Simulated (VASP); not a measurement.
# SnO (rocksalt type) (Fm-3m) in VASP: notebook, part 2 of 2

VASP 6.6.1. The steps go on from the part before.

## 3. Electric field gradients, PBE (volume scaled by 0.95)

INCAR reads:

```
SYSTEM = SnO
  ALGO = Normal
  EDIFF = 1E-8
  ENCUT = 520
  GGA = PE
  ISIF = 2
  ISMEAR = -1
  LASPH = .True.
  LCHARG = .False.
  LEFG = .True.
  LREAL = .False.
  LWAVE = .False.
  NBANDS = 17
  NELM = 100
  PREC = Accurate
  SIGMA = 0.03
```

KPOINTS reads:

```
k-points
0
Gamma
  14 14 14
  0 0 0
```

POSCAR reads:

```
SnO
1.0
    0.0000000000      2.5156013100      2.5156013100
    2.5156013100      0.0000000000      2.5156013100
    2.5156013100      2.5156013100      0.0000000000
Sn O
1 1
Direct
    0.0000000000      0.0000000000      0.0000000000
    0.5000000000      0.5000000000      0.5000000000
```

Potentials or basis: VASP PAW PBE potentials, release 64 (Sn_d, O).

Run with:

```sh
$ cat potpaw_PBE.64/Sn_d/POTCAR potpaw_PBE.64/O/POTCAR > POTCAR
$ mpirun -np 1 vasp_std > vasp.out
```

OUTCAR:

```text
SYSTEM = SnO
   EDIFF = 1E-8
   ENCUT = 520
   GGA = PE
   ISIF = 2
   ISMEAR = -1
   LASPH = .True.
   LREAL = .False.
   NELM = 100
   PREC = Accurate

 ion  position               nearest neighbor table
   1  0.000  0.000  0.000-   2 2.52   2 2.52   2 2.52   2 2.52   2 2.52   2 2.52
   2  0.500  0.500  0.500-   1 2.52   1 2.52   1 2.52   1 2.52   1 2.52   1 2.52

  LATTYP: Found a face centered cubic cell.
 ALAT       =     5.0312026200

  Lattice vectors:

 A1 = (   0.0000000000,   2.5156013100,   2.5156013100)
 A2 = (   2.5156013100,   0.0000000000,   2.5156013100)
 A3 = (   2.5156013100,   2.5156013100,   0.0000000000)

Analysis of symmetry for initial positions (statically):
=====================================================================
 Subroutine PRICEL returns:
 Original cell was already a primitive cell.

 Routine SETGRP: Setting up the symmetry group for a
 face centered cubic supercell.

 Subroutine GETGRP returns: Found 48 space group operations
 (whereof 48 operations were pure point group operations)
 out of a pool of 48 trial point group operations.

The static configuration has the point symmetry O_h .

Analysis of symmetry for dynamics (positions and initial velocities):
=====================================================================
 Subroutine PRICEL returns:
 Original cell was already a primitive cell.

 Routine SETGRP: Setting up the symmetry group for a
 face centered cubic supercell.

 Subroutine GETGRP returns: Found 48 space group operations
 (whereof 48 operations were pure point group operations)
 out of a pool of 48 trial point group operations.

The dynamic configuration has the point symmetry O_h .

 Subroutine INISYM returns: Found 48 space group operations
 (whereof 48 operations are pure point group operations),
 and found     1 'primitive' translations

----------------------------------------------------------------------------------------

                                     Primitive cell

  volume of cell :      31.8387

  direct lattice vectors                    reciprocal lattice vectors
     0.000000000  2.515601310  2.515601310    -0.198759636  0.198759636  0.198759636
     2.515601310  0.000000000  2.515601310     0.198759636 -0.198759636  0.198759636
     2.515601310  2.515601310  0.000000000     0.198759636  0.198759636 -0.198759636

  length of vectors
     3.557597490  3.557597490  3.557597490     0.344261788  0.344261788  0.344261788

  position of ions in fractional coordinates (direct lattice)
     0.000000000  0.000000000  0.000000000
     0.500000000  0.500000000  0.500000000

  ion indices of the primitive-cell ions
   primitive index   ion index
                 1           1
                 2           2

----------------------------------------------------------------------------------------

 KPOINTS: k-points

Automatic generation of k-mesh.
 Grid dimensions read from file:
[... 65 lines left out ...]
   EDIFF  = 0.1E-07   stopping-criterion for ELM
   LREAL  =      F    real-space projection
   EDIFFG = 0.1E-06   stopping-criterion for IOM
   NSW    =      0    number of steps for IOM
   IBRION =     -1    ionic relax: 0-MD 1-quasi-New 2-CG
   NFREE  =      0    steps in history (QN), initial steepest desc. (CG)
   ISIF   =      2    stress and relaxation
   ISYM   =      2    0-nonsym 1-usesym 2-fastsym
   POTIM  = 0.5000    time-step for ionic-motion
   TEBEG  =    0.0;   TEEND  =   0.0 temperature during run
   PSTRESS=    0.0 pullay stress
   NELECT =      20.0000    total number of electrons
   NUPDOWN=      -1.0000    fix difference up-down
   EMIN   =  10.00;   EMAX   =-10.00  energy-range for DOS
   EFERMI =   0.00;   METHOD = LEGACY
   ISMEAR =    -1;   SIGMA  =   0.03  broadening in eV -4-tet -1-fermi 0-gaus
   EFERMI_NEDOS =   21; number of points for ismear=-14 and -15
   IALGO  =     38    algorithm
   IMIX   =      4    mixing-type and parameters
     AMIX     =   0.40;   BMIX     =  1.00
     AMIX_MAG =   1.60;   BMIX_MAG =  1.00
  volume/ion in A,a.u.               =      15.92       107.43
  Fermi-wavevector in a.u.,A,eV,Ry     =   1.402059  2.649508 26.745925  1.965770
  Thomas-Fermi vector in A             =   2.524859
   LORBIT       =      0    0 simple, 1 ext, 2 COOP (PROOUT), +10 PAW based schemes
   GGA     = PE    functional components
   LHFCALC =     F    Hartree Fock is set to
   AEXX    =    0.0000 exact exchange contribution
   IVDW    =     0    specifies the selected vdW correction
   LEPSILON=     F    determine dielectric tensor
   LRPA    =     F    only Hartree local field effects (RPA)
 non-spin polarized calculation
  energy-cutoff  :      520.00
  volume of cell :       31.84
 maximum number of plane-waves:       882
   NGX = 13   NGY = 13   NGZ = 13

 number of electron      20.0000002 magnetization

 Free energy of the ion-electron system (eV)
  ---------------------------------------------------
  ext. energy  EPLUGINS =         0.00000000
  ---------------------------------------------------
  free energy    TOTEN  =       -10.44536055 eV

  energy without entropy =      -10.44479502  energy(sigma->0) =      -10.44507778

 E-fermi :   8.3684     XC(G=0): -10.9761

 val. band max:        8.3280838090   @ k =  -0.4286   0.1429   0.0000
 cond. band min:       8.4102717288   @ k =  -0.4286   0.1429   0.0000
 fundamental gap:      0.0821879197
 Fermi energy:         8.3683889678

 k-point     1 :       0.0000    0.0000    0.0000
  band No.  band energies     occupation
      1     -13.3458      2.00000
      2     -13.3458      2.00000
      3     -13.3458      2.00000
      4     -13.2750      2.00000
      5     -13.2750      2.00000
      6     -10.7191      2.00000
[... 457 lines left out ...]
      4     -13.3038      2.00000
      5     -13.2563      2.00000
      6     -10.2971      2.00000
[... 9 lines left out ...]
     16      22.0473      0.00000
     17      24.5100      0.00000

 [... further k-points ...]
[... 5 lines left out ...]
  --------------------------------------------------------------------------------------
  -------------------------------------------------------------------------------------
  Total        1.0483317      1.0483317      1.0483317      0.0000000      0.0000000     -0.0000000
  in kB       52.7538156     52.7538156     52.7538156      0.0000000      0.0000000     -0.0000000
  external PRESSURE =      52.7538156 kB  Pullay stress =       0.0000000 kB

 VOLUME and BASIS-vectors are now :
 -----------------------------------------------------------------------------
  energy-cutoff  :      520.00
  volume of cell :       31.84
      direct lattice vectors                 reciprocal lattice vectors
     0.000000000  2.515601310  2.515601310    -0.198759636  0.198759636  0.198759636
     2.515601310  0.000000000  2.515601310     0.198759636 -0.198759636  0.198759636
     2.515601310  2.515601310  0.000000000     0.198759636  0.198759636 -0.198759636

 POSITION                                       TOTAL-FORCE (eV/Angst)
 -----------------------------------------------------------------------------------
      0.00000      0.00000      0.00000        -0.000000      0.000000      0.000000
      2.51560      2.51560      2.51560         0.000000     -0.000000     -0.000000
 -----------------------------------------------------------------------------------
    total drift:                                0.000000      0.000000      0.000000

  FREE ENERGIE OF THE ION-ELECTRON SYSTEM (eV)
  ---------------------------------------------------
  free  energy   TOTEN  =       -10.4453605497 eV

  energy  without entropy=      -10.4447950190  energy(sigma->0) =      -10.44507778

 Electric field gradients (V/A^2)
---------------------------------------------------------------------
 ion       V_xx      V_yy      V_zz      V_xy      V_xz      V_yz
---------------------------------------------------------------------
   1       0.000    -0.000    -0.000     0.000     0.000     0.000
   2       0.000     0.000     0.000    -0.002    -0.002    -0.002
---------------------------------------------------------------------

 Electric field gradients after diagonalization (V/A^2)
 (convention: |V_zz| > |V_xx| > |V_yy|)
----------------------------------------------------------------------
 ion       V_xx      V_yy      V_zz     asymmetry (V_yy - V_xx)/ V_zz
----------------------------------------------------------------------
   1      -0.000    -0.000     0.000       0.000
   2       0.002     0.002    -0.004       0.000
----------------------------------------------------------------------

           NMR quadrupolar parameters

 Cq : quadrupolar parameter    Cq=e*Q*V_zz/h
 eta: asymmetry parameters     (V_yy - V_xx)/ V_zz
 Q  : nuclear electric quadrupole moment in mb (millibarn)
----------------------------------------------------------------------
 ion       Cq(MHz)       eta       Q (mb)
----------------------------------------------------------------------
   1       0.000       0.000       1.000
   2      -0.000       0.000       1.000
----------------------------------------------------------------------
```

OSZICAR:

```text
N       E                     dE             d eps       ncg     rms          rms(c)
DAV:   1     0.149003485524E+03    0.14900E+03   -0.10295E+04  3655   0.179E+03
DAV:   2     0.122262981914E+01   -0.14778E+03   -0.14082E+03  3881   0.393E+02
DAV:   3    -0.119698783497E+02   -0.13193E+02   -0.13078E+02  4038   0.104E+02
DAV:   4    -0.122454233151E+02   -0.27554E+00   -0.27540E+00  4340   0.158E+01
DAV:   5    -0.122519584596E+02   -0.65351E-02   -0.65346E-02  4717   0.235E+00    0.809E+00
DAV:   6    -0.107041011833E+02    0.15479E+01   -0.11816E+01  4322   0.392E+01    0.481E+00
DAV:   7    -0.104619644300E+02    0.24214E+00   -0.17057E+00  4304   0.774E+00    0.135E+00
DAV:   8    -0.104460132606E+02    0.15951E-01   -0.14254E-01  3750   0.298E+00    0.325E-01
DAV:   9    -0.104451979716E+02    0.81529E-03   -0.64117E-03  4920   0.505E-01    0.104E-01
DAV:  10    -0.104454105910E+02   -0.21262E-03   -0.62046E-04  4575   0.324E-01    0.395E-02
DAV:  11    -0.104453616880E+02    0.48903E-04   -0.12303E-04  5312   0.136E-01    0.105E-02
DAV:  12    -0.104453615073E+02    0.18071E-06   -0.12914E-05  4574   0.298E-02    0.649E-03
DAV:  13    -0.104453610786E+02    0.42876E-06   -0.36318E-06  4770   0.126E-02    0.416E-03
DAV:  14    -0.104453605576E+02    0.52099E-06   -0.72786E-07  3906   0.600E-03    0.247E-04
DAV:  15    -0.104453605497E+02    0.78817E-08   -0.19396E-08  3966   0.940E-04
   1 F= -.10445361E+02 E0= -.10445078E+02  d E =-.565531E-03
```

It took 42 s on 1 thread of Intel Xeon 6975P-C (Granite Rapids), shared host; peak memory 0.18 GiB.

Results:

* Free energy: -10.4454 eV
* Pressure: 5.3 GPa
* Band gap on the k mesh: 0.08 eV, direct

Levels at points of the mesh, in eV from the valence-band top:
| k point | band 7 | band 8 | band 9 | band 10 | band 11 | band 12 | band 13 | band 14 |
| --- | --- | --- | --- | --- | --- | --- | --- | --- |
| (0.00, 0.00, 0.00) | -6.84 | -3.58 | -3.58 | -3.58 | 7.83 | 7.83 | 7.83 | 10.01 |
| (0.50, 0.00, 0.00) | -8.74 | -3.37 | -3.37 | -0.97 | 0.72 | 4.27 | 4.27 | 9.58 |
| (0.50, 0.50, 0.00) | -6.84 | -4.74 | -4.71 | -4.71 | 3.46 | 4.97 | 5.85 | 5.85 |

Caveat: without QUAD_EFG the Cq values of the log hold for a quadrupole moment of 1 mb, not for the nuclei; spin-orbit coupling is left out, which moves the levels of the heavy elements. A k mesh can miss the band edges.
